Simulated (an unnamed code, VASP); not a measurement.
**One calculation of PtS2, two programs**

```
CELL_PARAMETERS angstrom
3.42846 0.00000 0.00000
-1.71423 2.96914 0.00000
0.00000 0.00000 23.16901
ATOMIC_POSITIONS crystal
Pt 0.00000 0.00000 0.25540
S 0.33333 0.66667 0.31657
S 0.33333 0.66667 0.19422
```

Alike in both runs: task single point; functional PBE; dispersion D3(BJ); k mesh 12 × 12 × 1; occupations gaussian, width 0.1 eV; no spin polarisation.

|  | VASP | unnamed code |
| --- | --- | --- |
| version | VASP 6.6.1 | unnamed code |
| potentials or method | VASP PAW PBE potentials, release 64 (Pt, S), cutoff 400 eV | scalar-relativistic, plane waves, PAW |
| valence electrons in the cell | 22 | 30 |

```tsv
	VASP	unnamed code	unnamed code less VASP
gap on the k mesh at the Fermi level (eV)	none	none	-
rms of the force components (eV/Å)	0.028	0.009	-0.0187
work function, face that differs most (eV)	5.17	5.18	+0.015
```

Atom by atom the forces differ by 0.019 eV/Å (rms over components). A gap of «none» marks a metal or a gap that the smearing closes. VASP's potentials hold 22 valence electrons a cell and the unnamed code's 30, so a difference there can come from the potentials and not from the codes.

Spin-orbit coupling is off throughout.

Cost of the runs:

|  | VASP | unnamed code |
| --- | --- | --- |
| wall time | not given | 17 s |
| run on | 1 core | 1 thread |
| processor | AMD EPYC 7R43 (Zen 3) | Arm Neoverse N1 |
| launch command | `mpirun -np 1 vasp_std > vasp.out` | `dft run input.yaml --threads 1 --pin off --max-ram 3072MiB --backend cpu --events-out ev --progress --plain --runs-dir out` |

Each run was timed once on a shared host, so it is rough. A run may also have computed things that aren't shown. The unnamed code was a development build. These times show the scale of the cost.
